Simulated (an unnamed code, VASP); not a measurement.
**HfH2: VASP beside the unnamed code**

INCAR

```
PREC     = Accurate       # precision mode
ENCUT    = 520            # plane-wave cutoff, eV
EDIFF    = 1E-8           # SCF threshold, eV
ISMEAR   = -1             # smearing method
SIGMA    = 0.03           # smearing width, eV
LREAL    = False          # projectors in reciprocal space
LASPH    = True           # aspherical terms in the spheres
NELM     = 60             # most SCF steps
ALGO     = Normal         # electronic algorithm
ISIF     = 2              # what is computed and relaxed
LWAVE    = False          # write WAVECAR
LCHARG   = False          # write CHGCAR
LEFG     = True         
NBANDS   = 13             # bands
```

KPOINTS

```
Automatic mesh
0
Gamma
  12 12 12
```

The input POSCAR:

```
HfH2
1.0
   -1.7618842032      1.7618842032      2.2091940800
    1.7618842032     -1.7618842032      2.2091940800
    1.7618842032      1.7618842032     -2.2091940800
Hf H
1 2
Direct
    0.0000000000      0.0000000000      0.0000000000
    0.7500000000      0.2500000000      0.5000000000
    0.2500000000      0.7500000000      0.5000000000
```

Input for the unnamed code:

```yaml
crystal:
  lattice:
    - [-1.7618842032, 1.7618842032, 2.20919408]
    - [1.7618842032, -1.7618842032, 2.20919408]
    - [1.7618842032, 1.7618842032, -2.20919408]
  atoms:
    - { symbol: Hf, position: [0.0, 0.0, 0.0] }
    - { symbol: H, position: [0.75, 0.25, 0.5] }
    - { symbol: H, position: [0.25, 0.75, 0.5] }
kpoints:
  mp_grid: { grid: [12, 12, 12] }
scf:
  occupations: { method: fermi_dirac, width: 0.03 }
hamiltonian:
  xc: lda
  pseudopotentials: { kind: all_electron, datasets: crystal }
output:
  forces: true
  stress: true
  eigenvalues: true
  efg: { contact_densities: true }
```

Change from the starting cell: volume scaled by 1.04, crystal datasets.

Alike in both runs: task electric field gradients; functional LDA; k mesh 12 × 12 × 12; occupations fermi-dirac, width 0.03 eV; no spin polarisation.

```csv
,VASP,unnamed code
version,VASP 6.6.1,unnamed code
potentials or method,"VASP PAW LDA potentials, release 64 (Hf_pv, H), cutoff 520 eV","all-electron PAW with datasets made for the crystal, scalar-relativistic"
```

```tsv
	VASP	unnamed code	unnamed code less VASP
pressure (GPa)	-13.3	-13.1	+0.20
traceless stress, the component that is largest in VASP (GPa)	-0.28	-0.30	-0.023
size of Vzz on the site where it differs most (V/Å²)	25.5	34.1	+8.60
```

LDA's correlation is that of Perdew and Zunger in VASP and of Perdew and Wang (1992) in the unnamed code. The unnamed code ran all-electron here, and VASP with PAW potentials.

Neither program's run includes spin-orbit coupling.

Run times:

- unnamed code: 24 s of wall time on 1 thread of an Arm Neoverse V2, started by `dft run input.yaml --threads 1 --pin off --max-ram 4096MiB --backend cpu --events-out ev --progress --plain --runs-dir out`.

Each time is that of a single run on a host shared with other jobs, which can slow it. A time includes anything else that the run computed. The unnamed code was a development build. These times show the scale of the cost.
